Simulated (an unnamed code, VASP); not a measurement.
## Mn3Sn in VASP and in the unnamed code

INCAR

```
SYSTEM = Mn3Sn
PREC = Accurate ; ENCUT = 520
EDIFF = 1E-6 ; ISMEAR = 0
SIGMA = 0.1 ; LREAL = .FALSE.
LASPH = .TRUE. ; NELM = 150
ALGO = Normal ; ISIF = 2
LWAVE = .FALSE. ; LCHARG = .FALSE.
ISPIN = 2 ; MAGMOM = -4 4 -4 4 4 -4 0 0
LORBIT = 11 ; LMAXMIX = 4
GGA = PE ; NBANDS = 67
KPAR = 2
```

KPOINTS

```
regular mesh
0
G
  6 6 4
  0 0 0
```

File POSCAR:

```
Mn3Sn
1.0
    5.6699982800      0.0000000000      0.0000000000
   -2.8349991400      4.9103625500      0.0000000000
    0.0000000000      0.0000000000      4.5300002100
Mn Sn
6 2
Direct
    0.8329999900      0.6659999800      0.2500000000
    0.1670000100      0.8329999900      0.7500000000
    0.3340000200      0.1670000100      0.2500000000
    0.1670000100      0.3340000200      0.7500000000
    0.8329999900      0.1670000100      0.2500000000
    0.6659999800      0.8329999900      0.7500000000
    0.3333333300      0.6666666700      0.2500000000
    0.6666666700      0.3333333300      0.7500000000
```

Input for the unnamed code:

```yaml
crystal:
  lattice:
    - [5.66999828, 0.0, 0.0]
    - [-2.83499914, 4.91036255, 0.0]
    - [0.0, 0.0, 4.53000021]
  atoms:
    - { symbol: Mn, position: [0.83299999, 0.66599998, 0.25], spin: -4.0 }
    - { symbol: Mn, position: [0.16700001, 0.83299999, 0.75], spin: 4.0 }
    - { symbol: Mn, position: [0.33400002, 0.16700001, 0.25], spin: -4.0 }
    - { symbol: Mn, position: [0.16700001, 0.33400002, 0.75], spin: 4.0 }
    - { symbol: Mn, position: [0.83299999, 0.16700001, 0.25], spin: 4.0 }
    - { symbol: Mn, position: [0.66599998, 0.83299999, 0.75], spin: -4.0 }
    - { symbol: Sn, position: [0.33333333, 0.66666667, 0.25] }
    - { symbol: Sn, position: [0.66666667, 0.33333333, 0.75] }
basis:
  ecutwfc: 420
kpoints:
  mp_grid: { grid: [6, 6, 4] }
hamiltonian:
  xc: pbe
scf:
  occupations: { method: gaussian, width: 0.1 }
  lower_state_search: "off"
output:
  forces: true
  stress: true
  eigenvalues: true
  populations: true
magnetization:
  spin_polarized: true
```

Alike in both runs: task single point; functional PBE; k mesh 6 × 6 × 4; occupations gaussian, width 0.1 eV; collinear spin.

|  | VASP | unnamed code |
| --- | --- | --- |
| version | VASP 6.6.1 | unnamed code |
| potentials or method | VASP PAW PBE potentials, release 64 (Mn_pv, Sn_d) | scalar-relativistic, plane waves, PAW |
| plane-wave cutoff (eV) | 520 | 420 |
| valence electrons in the cell | 106 | 118 |

```tsv
	VASP	unnamed code	unnamed code less VASP
gap on the k mesh at the Fermi level (eV)	none	none	-
pressure (GPa)	-5.2	-5.4	-0.28
traceless stress, the component that is largest in VASP (GPa)	-1.86	-1.86	+0.003
rms of the force components (eV/Å)	0.323	0.326	+0.0029
net moment per atom (μB)	0.00	0.00	0.000
size of the moment on the site where the two differ most (μB)	3.17	3.19	+0.020
```

Site moments also hang on the region over which each program counts them. Atom by atom the forces differ by 0.004 eV/Å (rms over components). A gap of «none» marks a metal or a gap that the smearing closes. With one functional, cell and mesh, what is left measures potentials, basis and numerics. VASP's potentials hold 106 valence electrons a cell and the unnamed code's 118, so a difference there can come from the potentials and not from the codes.

Time and hardware:

|  | VASP | unnamed code |
| --- | --- | --- |
| wall time | not given | 7.7 min |
| run on | 2 cores (one MPI rank each) | 1 thread |
| processor | Intel Xeon 6975P-C (Granite Rapids) | Intel Xeon at 2.5 GHz (Skylake/Cascade Lake) |
| launch command | `mpirun -np 2 vasp_std > vasp.out` | `dft run input.yaml --threads 1 --pin off --max-ram 2560MiB --backend cpu --events-out ev --progress --plain --runs-dir out` |

Each run was timed once on a shared host, so it is rough. A time includes anything else that the run computed. The unnamed code was a development build. These times show the scale of the cost.
